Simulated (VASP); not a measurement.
## BN: single point with PBEsol

Crystal: BN.

```
B N
1.0
    -0.00721    1.76830    1.76830
     1.76830   -0.00721    1.76830
     1.76830    1.76830   -0.00721
B N
1 1
Cartesian
  -0.0004 -0.0004 -0.0004
  0.8827 0.8827 0.8827
```

This cell differs from its parent crystal: strained cell.

```json
{
 "Program": "VASP 6.6.1",
 "Task": "single point",
 "Functional": "PBEsol",
 "Potentials or basis": "VASP PAW PBE potentials, release 64 (B, N)",
 "Cutoff": "600 eV",
 "k mesh": "9 × 9 × 9",
 "Occupations": "gaussian, width 0.02 eV",
 "Spin": "no spin polarisation"
}
```

The pressure is 22.6 GPa. The band gap on the k mesh is 4.47 eV (least direct gap 8.96 eV).

Forces on the atoms (eV/Å):
```
B   -0.002 -0.002 -0.002
N    0.002  0.002  0.002
```

Stress tensor (GPa, compression positive):
```
22.55  2.10  2.10
 2.10 22.55  2.10
 2.10  2.10 22.55
```

Levels at points of the mesh, in eV from the valence-band top:
```
           k point  band 1  band 2  band 3  band 4  band 5  band 6  band 7  band 8  band 9
(0.00, 0.00, 0.00)  -20.98   -0.05   -0.05    0.00    8.96    8.96    9.10   11.23   25.61
```

It took 10 s on 1 thread of AMD EPYC 7R43 64-Core Processor (Zen 3), on a shared host, peak memory 0.09 GiB.

Caveat: the cell differs from its parent crystal (strained cell); the cell stands under pressure; the PAW data sets were made with another functional, which shifts forces and pressure a little. A k mesh can miss the band edges.
